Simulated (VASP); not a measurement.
Set up this calculation in VASP 6.6.1, as the native input.

```
Task                   : single point
Functional             : LDA
Potentials or basis    : VASP PAW LDA potentials, release 64 (Ac, Cl)
Cutoff                 : 520 eV
k mesh                 : 8 × 8 × 8
Occupations            : gaussian, width 0.05 eV
Spin                   : no spin polarisation
Dipole correction      : no
Further INCAR settings : ALGO = Fast; EDIFF = 1e-06; NBANDS = 20
```

The structure of AcCl2 lies in POSCAR:

```
AcCl2
1.0
    0.0000000000      3.6545030430      3.6545030430
    3.6545030430      0.0000000000      3.6545030430
    3.6545030430      3.6545030430      0.0000000000
Ac Cl
1 2
Direct
    0.0000000000      0.0000000000      0.0000000000
    0.2500000000      0.2500000000      0.2500000000
    0.7500000000      0.7500000000      0.7500000000
```

The input as run:

INCAR

```
PREC     = Accurate       # precision mode
ENCUT    = 520            # plane-wave cutoff, eV
EDIFF    = 1E-6           # SCF threshold, eV
ISMEAR   = 0              # smearing method
SIGMA    = 0.05           # smearing width, eV
LREAL    = False          # projectors in reciprocal space
LASPH    = True           # aspherical terms in the spheres
NELM     = 100            # most SCF steps
ALGO     = Fast           # electronic algorithm
ISIF     = 2              # what is computed and relaxed
LWAVE    = False          # write WAVECAR
LCHARG   = True           # write CHGCAR
LELF     = True           # ELF
LVHAR    = True         
NBANDS   = 20             # bands
```

KPOINTS

```
regular mesh
0
Gamma
  8 8 8
```

Potentials or basis: VASP PAW LDA potentials, release 64 (Ac, Cl).

The run is started by

```console
$ cat potpaw_LDA.64/Ac/POTCAR potpaw_LDA.64/Cl/POTCAR > POTCAR
$ mpirun -np 1 vasp_std > vasp.out
```

It gave:

- Pressure: -6.1 GPa
- Band gap on the k mesh: zero (an odd number of electrons rules out a gap without spin polarisation)

Caveat: the cell stands under tension; spin-orbit coupling is left out, which moves the levels of the heavy elements; an odd number of electrons without spin polarisation forces a metal; a magnetic or distorted state may lie lower.

It took 83 s on 1 thread of Intel(R) Xeon(R) Platinum 8488C (Sapphire Rapids), with other jobs on the host, peak memory 0.24 GiB.
